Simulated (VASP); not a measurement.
# BN (P6_3/mmc) in VASP: a series of runs

Runs on BN. Level: r2SCAN+rVV10. Tasks: single point, relaxation of cell and atoms.

All numbers are computed with VASP 6.6.1; they aren't measurements. Logs are shortened: lines on timing, memory, paths and dates and some standing lists are left out, and cuts for length are marked.

**1. The cell of the first run**

The structure is hexagonal, space group P6_3/mmc (No. 194). Conventional cell: a = 2.540 Å, b = 2.540 Å, c = 6.598 Å, α = 90.00°, β = 90.00°, γ = 120.00°. B (site symmetry -6m2) has 3 N at 1.47 Å within 2.0 Å. N (site symmetry -6m2) has 3 B at 1.47 Å within 2.0 Å.

**2. Single point, r2SCAN+rVV10**

Contents of POSCAR:

```
BN
1.0
    2.5400000000      0.0000000000      0.0000000000
   -1.2700000000      2.1997045300      0.0000000000
    0.0000000000      0.0000000000      6.5980000000
B N
2 2
Direct
    0.3333333300      0.6666666700      0.2500000000
    0.6666666700      0.3333333300      0.7500000000
    0.3333333300      0.6666666700      0.7500000000
    0.6666666700      0.3333333300      0.2500000000
```

Contents of INCAR.step1:

```
  ALGO = Normal
  EDIFF = 1E-5
  ENCUT = 660
  GGA = PE
  GGA_COMPAT = F
  ISMEAR = 0
  LASPH = T
  LCHARG = F
  LREAL = F
  LWAVE = T
  NBANDS = 16
  NELM = 120
  PREC = Accurate
  SIGMA = 0.1
```

Contents of INCAR.step2:

```
  ALGO = Normal
  BPARAM = 11.95
  CPARAM = 0.0093
  EDIFF = 1E-6
  ENCUT = 660
  GGA_COMPAT = F
  ISIF = 2
  ISMEAR = 0
  ISTART = 1
  IVDW_NL = 2
  LASPH = T
  LCHARG = F
  LMIXTAU = T
  LREAL = F
  LUSE_VDW = T
  LWAVE = F
  METAGGA = R2SCAN
  NBANDS = 16
  NELM = 120
  PREC = Accurate
  SIGMA = 0.1
```

Contents of KPOINTS:

```
k-points
0
Gamma
  9 9 4
```

Potentials or basis: VASP PAW PBE potentials, release 64 (B, N).

Launch:

```
$ cat potpaw_PBE.64/B/POTCAR potpaw_PBE.64/N/POTCAR > POTCAR
$ cp INCAR.step1 INCAR
$ mpirun -np 1 vasp_std > vasp.out
$ cp INCAR.step2 INCAR
$ mpirun -np 1 vasp_std > vasp.out
```

OUTCAR:

```text
BPARAM = 11.95
   EDIFF = 1E-6
   ENCUT = 660
   ISIF = 2
   ISMEAR = 0
   ISTART = 1
   IVDW_NL = 2
   LASPH = T
   LREAL = F
   METAGGA = R2SCAN
   NELM = 120
   PREC = Accurate

 ion  position               nearest neighbor table
   1  0.333  0.667  0.250-   4 1.47   4 1.47   4 1.47
   2  0.667  0.333  0.750-   3 1.47   3 1.47   3 1.47
   3  0.333  0.667  0.750-   2 1.47   2 1.47   2 1.47
   4  0.667  0.333  0.250-   1 1.47   1 1.47   1 1.47

  LATTYP: Found a hexagonal cell.
 ALAT       =     2.5400000000
 C/A-ratio  =     2.5976377953

  Lattice vectors:

 A1 = (   2.5400000000,   0.0000000000,   0.0000000000)
 A2 = (  -1.2700000000,   2.1997045300,   0.0000000000)
 A3 = (   0.0000000000,   0.0000000000,   6.5980000000)

Analysis of symmetry for initial positions (statically):
=====================================================================
 Subroutine PRICEL returns:
 Original cell was already a primitive cell.

 Routine SETGRP: Setting up the symmetry group for a
 hexagonal supercell.

 Subroutine GETGRP returns: Found 24 space group operations
 (whereof 12 operations were pure point group operations)
 out of a pool of 24 trial point group operations.

The static configuration has the point symmetry D_3d.
 The point group associated with its full space group is D_6h.

Analysis of symmetry for dynamics (positions and initial velocities):
=====================================================================
 Subroutine PRICEL returns:
 Original cell was already a primitive cell.

 Routine SETGRP: Setting up the symmetry group for a
 hexagonal supercell.

 Subroutine GETGRP returns: Found 24 space group operations
 (whereof 12 operations were pure point group operations)
 out of a pool of 24 trial point group operations.

The dynamic configuration has the point symmetry D_3d.
 The point group associated with its full space group is D_6h.

 Subroutine INISYM returns: Found 24 space group operations
 (whereof 12 operations are pure point group operations),
 and found     1 'primitive' translations

----------------------------------------------------------------------------------------

                                     Primitive cell

  volume of cell :      36.8647

  direct lattice vectors                    reciprocal lattice vectors
     2.540000000  0.000000000  0.000000000     0.393700787  0.227303255  0.000000000
    -1.270000000  2.199704530  0.000000000     0.000000000  0.454606510  0.000000000
     0.000000000  0.000000000  6.598000000     0.000000000  0.000000000  0.151561079

  length of vectors
     2.540000000  2.540000004  6.598000000     0.454606511  0.454606510  0.151561079

  position of ions in fractional coordinates (direct lattice)
     0.333333330  0.666666670  0.250000000
     0.666666670  0.333333330  0.750000000
     0.333333330  0.666666670  0.750000000
     0.666666670  0.333333330  0.250000000

  ion indices of the primitive-cell ions
   primitive index   ion index
                 1           1
                 2           2
                 3           3
                 4           4

----------------------------------------------------------------------------------------

 KPOINTS: k-points

Automatic generation of k-mesh.
 Grid dimensions read from file:
 generate k-points for:    9    9    4

 Generating k-lattice:

  Cartesian coordinates                     Fractional coordinates (reciprocal lattice)
     0.043744532  0.025255917  0.000000000     0.111111111  0.000000000  0.000000000
     0.000000000  0.050511834  0.000000000     0.000000000  0.111111111  0.000000000
     0.000000000  0.000000000  0.037890270     0.000000000  0.000000000  0.250000000

  Length of vectors
     0.050511835  0.050511834  0.037890270

  Shift w.r.t. Gamma in fractional coordinates (k-lattice)
     0.000000000  0.000000000  0.000000000

 Subroutine IBZKPT returns following result:
 ===========================================

 Found     36 irreducible k-points:

 Following reciprocal coordinates:
            Coordinates               Weight
  0.000000  0.000000  0.000000      1.000000
  0.111111  0.000000  0.000000      6.000000
  0.222222 -0.000000  0.000000      6.000000
  0.333333  0.000000  0.000000      6.000000
  0.444444 -0.000000  0.000000      6.000000
  0.111111  0.111111  0.000000      6.000000
[... 16 lines left out ...]
  0.333333  0.222222  0.250000     24.000000
  0.333333  0.333333  0.250000      4.000000
 [... further k-points ...]
   k-points           NKPTS =     36   k-points in BZ     NKDIM =     36   number of bands    NBANDS=     16
   number of dos      NEDOS =    301   number of ions     NIONS =      4
   total plane-waves  NPLWV =  32256
   dimension x,y,z NGX =    24 NGY =   24 NGZ =   56
   dimension x,y,z NGXF=    48 NGYF=   48 NGZF=  112
   ions per type =               2   2
   NGX,Y,Z   is equivalent  to a cutoff of  15.71, 15.71, 14.11 a.u.
   NGXF,Y,Z  is equivalent  to a cutoff of  31.42, 31.42, 28.22 a.u.
 SYSTEM =  unknown system
   PREC   = accura    normal or accurate (medium, high low for compatibility)
   ISTART =      1    job   : 0-new  1-cont  2-samecut
   ICHARG =      0    charge: 1-file 2-atom 10-const
   ISPIN  =      1    spin polarized calculation?
   LNONCOLLINEAR =      F non collinear calculations
   LSORBIT =      F    spin-orbit coupling
   LASPH  =      T    aspherical Exc in radial PAW
   ENCUT  =  660.0 eV  48.51 Ry    6.96 a.u.   5.32  5.32 13.82*2*pi/ulx,y,z
   NELM   =    120;   NELMIN=  2; NELMDL=  0     # of ELM steps
   EDIFF  = 0.1E-05   stopping-criterion for ELM
   LREAL  =      F    real-space projection
   EDIFFG = 0.1E-04   stopping-criterion for IOM
   NSW    =      0    number of steps for IOM
   IBRION =     -1    ionic relax: 0-MD 1-quasi-New 2-CG
   NFREE  =      0    steps in history (QN), initial steepest desc. (CG)
   ISIF   =      2    stress and relaxation
   ISYM   =      2    0-nonsym 1-usesym 2-fastsym
   POTIM  = 0.5000    time-step for ionic-motion
   TEBEG  =    0.0;   TEEND  =   0.0 temperature during run
   PSTRESS=    0.0 pullay stress
   NELECT =      16.0000    total number of electrons
   NUPDOWN=      -1.0000    fix difference up-down
   EMIN   =  10.00;   EMAX   =-10.00  energy-range for DOS
   EFERMI =   0.00;   METHOD = LEGACY
   ISMEAR =     0;   SIGMA  =   0.10  broadening in eV -4-tet -1-fermi 0-gaus
   EFERMI_NEDOS =   21; number of points for ismear=-14 and -15
   IALGO  =     38    algorithm
   IMIX   =      4    mixing-type and parameters
     AMIX     =   0.40;   BMIX     =  1.00
     AMIX_MAG =   1.60;   BMIX_MAG =  1.00
  volume/ion in A,a.u.               =       9.22        62.19
  Fermi-wavevector in a.u.,A,eV,Ry     =   1.239495  2.342305 20.903274  1.536347
  Thomas-Fermi vector in A             =   2.373976
   LORBIT       =      0    0 simple, 1 ext, 2 COOP (PROOUT), +10 PAW based schemes
   METAGGA = R2SCAN    functional components
   LHFCALC =     F    Hartree Fock is set to
   AEXX    =    0.0000 exact exchange contribution
   IVDW_NL    =     2    kernel type
   BPARAM     =11.9500
   IVDW    =     0    specifies the selected vdW correction
   LEPSILON=     F    determine dielectric tensor
   LRPA    =     F    only Hartree local field effects (RPA)
 non-spin polarized calculation
 Gauss-broadening in eV      SIGMA  =   0.10
  energy-cutoff  :      660.00
  volume of cell :       36.86
 maximum number of plane-waves:      1438
 NGX is ok and might be reduce to    24

 number of electron      16.0000000 magnetization

 Free energy of the ion-electron system (eV)
  ---------------------------------------------------
  ext. energy  EPLUGINS =         0.00000000
  ---------------------------------------------------
  free energy    TOTEN  =       -38.19629867 eV

  energy without entropy =      -38.19629867  energy(sigma->0) =      -38.19629867

 E-fermi :   2.3813     XC(G=0): -10.7583

 val. band max:        1.8729617286   @ k =   0.3333   0.3333   0.5000
 cond. band min:       6.7664123401   @ k =   0.4444   0.1111   0.0000
 fundamental gap:      4.8934506116
 Fermi energy:         2.3812942552

 k-point     1 :       0.0000    0.0000    0.0000
  band No.  band energies     occupation
      1     -16.6660      2.00000
      2     -16.3528      2.00000
      3      -4.3450      2.00000
      4      -2.0293      2.00000
      5       0.4810      2.00000
      6       0.4810      2.00000
[... 8 lines left out ...]
     15      14.2119      0.00000
     16      15.6550      0.00000

 k-point     2 :       0.1111    0.0000    0.0000
  band No.  band energies     occupation
      1     -16.4226      2.00000
      2     -16.1179      2.00000
      3      -4.0114      2.00000
      4      -1.7328      2.00000
      5      -0.5118      2.00000
      6      -0.4704      2.00000
[... 8 lines left out ...]
     15      14.9930      0.00000
     16      15.1414      0.00000

 k-point     3 :       0.2222   -0.0000    0.0000
  band No.  band energies     occupation
      1     -15.7201      2.00000
      2     -15.4421      2.00000
      3      -3.0353      2.00000
      4      -2.7713      2.00000
      5      -2.7067      2.00000
      6      -0.9073      2.00000
[... 8 lines left out ...]
     15      17.5258      0.00000
     16      17.6602      0.00000

 k-point     4 :       0.3333    0.0000    0.0000
  band No.  band energies     occupation
      1     -14.6766      2.00000
      2     -14.4516      2.00000
      3      -5.2169      2.00000
      4      -5.1227      2.00000
      5      -1.7823      2.00000
      6      -1.7082      2.00000
[... 8 lines left out ...]
     15      18.0601      0.00000
     16      20.9227      0.00000

 k-point     5 :       0.4444   -0.0000    0.0000
  band No.  band energies     occupation
      1     -13.6833      2.00000
      2     -13.5597      2.00000
      3      -6.9520      2.00000
      4      -6.8618      2.00000
      5      -2.2775      2.00000
      6      -2.1996      2.00000
[... 8 lines left out ...]
     15      17.6417      0.00000
     16      21.7011      0.00000

 k-point     6 :       0.1111    0.1111    0.0000
  band No.  band energies     occupation
      1     -15.9488      2.00000
      2     -15.6616      2.00000
      3      -3.3557      2.00000
      4      -1.9488      2.00000
      5      -1.9237      2.00000
      6      -1.1579      2.00000
[... 8 lines left out ...]
     15      16.1030      0.00000
     16      17.5290      0.00000
[... 267 lines left out ...]
 k-point    21 :       0.4444    0.1111    0.2500
  band No.  band energies     occupation
      1     -13.3743      2.00000
      2     -13.3194      2.00000
      3      -7.0537      2.00000
      4      -6.9931      2.00000
      5      -3.0239      2.00000
      6      -2.9621      2.00000
[... 8 lines left out ...]
     15      17.4440      0.00000
     16      21.0033      0.00000

 k-point    22 :       0.2222    0.2222    0.2500
  band No.  band energies     occupation
      1     -14.0916      2.00000
      2     -13.9560      2.00000
      3      -5.3489      2.00000
      4      -5.3447      2.00000
      5      -3.4818      2.00000
      6      -3.4324      2.00000
[... 8 lines left out ...]
     15      16.7450      0.00000
     16      18.0619      0.00000

 k-point    23 :       0.3333    0.2222    0.2500
  band No.  band energies     occupation
      1     -13.2479      2.00000
      2     -13.1815      2.00000
      3      -6.4284      2.00000
      4      -6.3654      2.00000
      5      -4.3822      2.00000
      6      -4.3211      2.00000
[... 8 lines left out ...]
     15      17.9579      0.00000
     16      19.3906      0.00000

 k-point    24 :       0.3333    0.3333    0.2500
  band No.  band energies     occupation
      1     -12.9023      2.00000
      2     -12.9023      2.00000
      3      -6.0912      2.00000
      4      -5.9607      2.00000
      5      -5.5297      2.00000
      6      -5.5297      2.00000
[... 8 lines left out ...]
     15      19.7818      0.00000
     16      20.3691      0.00000

 [... further k-points ...]

------------------------ aborting loop because EDIFF is reached ----------------------------------------

  FORCE on cell =-STRESS in cart. coord.  units (eV):
  Direction    XX          YY          ZZ          XY          YZ          ZX
  --------------------------------------------------------------------------------------
  -------------------------------------------------------------------------------------
  Total       -3.5940346     -3.5940346     -0.1453849      0.0000000     -0.0000000      0.0000000
  in kB     -156.2005148   -156.2005154     -6.3185788      0.0000000     -0.0000000      0.0000000
  external PRESSURE =    -106.2398696 kB  Pullay stress =       0.0000000 kB

 VOLUME and BASIS-vectors are now :
 -----------------------------------------------------------------------------
  energy-cutoff  :      660.00
  volume of cell :       36.86
      direct lattice vectors                 reciprocal lattice vectors
     2.540000000  0.000000000  0.000000000     0.393700787  0.227303255  0.000000000
    -1.270000000  2.199704530  0.000000000     0.000000000  0.454606510  0.000000000
     0.000000000  0.000000000  6.598000000     0.000000000  0.000000000  0.151561079

 POSITION                                       TOTAL-FORCE (eV/Angst)
 -----------------------------------------------------------------------------------
     -0.00000      1.46647      1.64950         0.000000      0.000000      0.000000
      1.27000      0.73323      4.94850         0.000000     -0.000000      0.000000
     -0.00000      1.46647      4.94850         0.000000     -0.000000      0.000000
      1.27000      0.73323      1.64950        -0.000000      0.000000      0.000000
 -----------------------------------------------------------------------------------
    total drift:                               -0.000002      0.000001      0.000000

  FREE ENERGIE OF THE ION-ELECTRON SYSTEM (eV)
  ---------------------------------------------------
  free  energy   TOTEN  =       -38.1962986690 eV

  energy  without entropy=      -38.1962986690  energy(sigma->0) =      -38.19629867
```

It took 2.8 min on 1 thread of Intel Xeon (Emerald Rapids), shared host; peak memory 0.32 GiB.

What came out:

| Property | Result |
| --- | --- |
| Free energy | -38.1963 eV |
| Pressure | -10.6 GPa |
| Band gap on the k mesh | 4.89 eV (least direct gap 5.14 eV) |

Caveat: the stress differs along the axes, from -16 to -1 GPa; the PAW data sets were made with another functional, which shifts forces and pressure a little.

**3. Single point, r2SCAN+rVV10**

This run uses another cell than the first one, of 8.83 Å³/atom.

Contents of POSCAR:

```
BN
1.0
    2.4997667044      0.0000000000      0.0000000000
   -1.2498833522      2.1648614695      0.0000000000
    0.0000000000      0.0000000000      6.5251450793
B N
2 2
Direct
    0.3333333333      0.6666666667      0.2500000000
    0.6666666667      0.3333333333      0.7500000000
    0.3333333333      0.6666666667      0.7500000000
    0.6666666667      0.3333333333      0.2500000000
```

Contents of INCAR.step1:

```
SYSTEM = BN
ALGO = Normal
EDIFF = 1E-4
ENCUT = 520
GGA = PE
ISMEAR = 0
LASPH = .True.
LCHARG = .False.
LREAL = .False.
LWAVE = .True.
NBANDS = 16
NELM = 100
PREC = Accurate
SIGMA = 0.02
```

Contents of INCAR.step2:

```
SYSTEM = BN
ALGO = Normal
BPARAM = 11.95
CPARAM = 0.0093
EDIFF = 1E-7
ENCUT = 520
ISIF = 2
ISMEAR = 0
ISTART = 1
IVDW_NL = 2
LASPH = .True.
LCHARG = .False.
LMIXTAU = .True.
LREAL = .False.
LUSE_VDW = .True.
LWAVE = .False.
METAGGA = R2SCAN
NBANDS = 16
NELM = 100
PREC = Accurate
SIGMA = 0.02
```

Contents of KPOINTS:

```
k-points
0
Gamma
  12 12 4
  0 0 0
```

Potentials or basis: VASP PAW PBE potentials, release 64 (B, N).

Launch:

```
$ cat potpaw_PBE.64/B/POTCAR potpaw_PBE.64/N/POTCAR > POTCAR
$ cp INCAR.step1 INCAR
$ mpirun -np 1 vasp_std > vasp.out
$ cp INCAR.step2 INCAR
$ mpirun -np 1 vasp_std > vasp.out
```

Wall time 2.6 min (1 thread of Intel Xeon Platinum 8488C (Sapphire Rapids), shared host); peak memory 0.26 GiB.

Results (log left out):

| Quantity | Value |
| --- | --- |
| Free energy | -38.2448 eV |
| Pressure | 0.7 GPa |
| Band gap on the k mesh | 4.81 eV (least direct gap 5.22 eV) |

Stress tensor (GPa, compression positive):
```
 1.18  0.00  0.00
 0.00  1.18  0.00
 0.00  0.00 -0.34
```

Levels at points of the mesh, in eV from the valence-band top:
| k point | band 6 | band 7 | band 8 | band 9 | band 10 | band 11 |
| --- | --- | --- | --- | --- | --- | --- |
| (0.00, 0.00, 0.00) | -1.36 | -1.31 | -1.31 | 5.64 | 11.25 | 12.31 |
| (0.50, 0.00, 0.00) | -4.23 | -1.53 | -0.41 | 4.81 | 6.40 | 10.23 |
| (0.00, 0.00, 0.50) | -1.34 | -1.34 | -1.34 | 8.26 | 8.26 | 12.39 |
| (0.50, 0.00, 0.50) | -4.27 | -0.94 | -0.94 | 5.30 | 5.30 | 10.67 |

Caveat: the PAW data sets were made with another functional, which shifts forces and pressure a little. A k mesh can miss the band edges.

(Continued in part 2 of 2.)
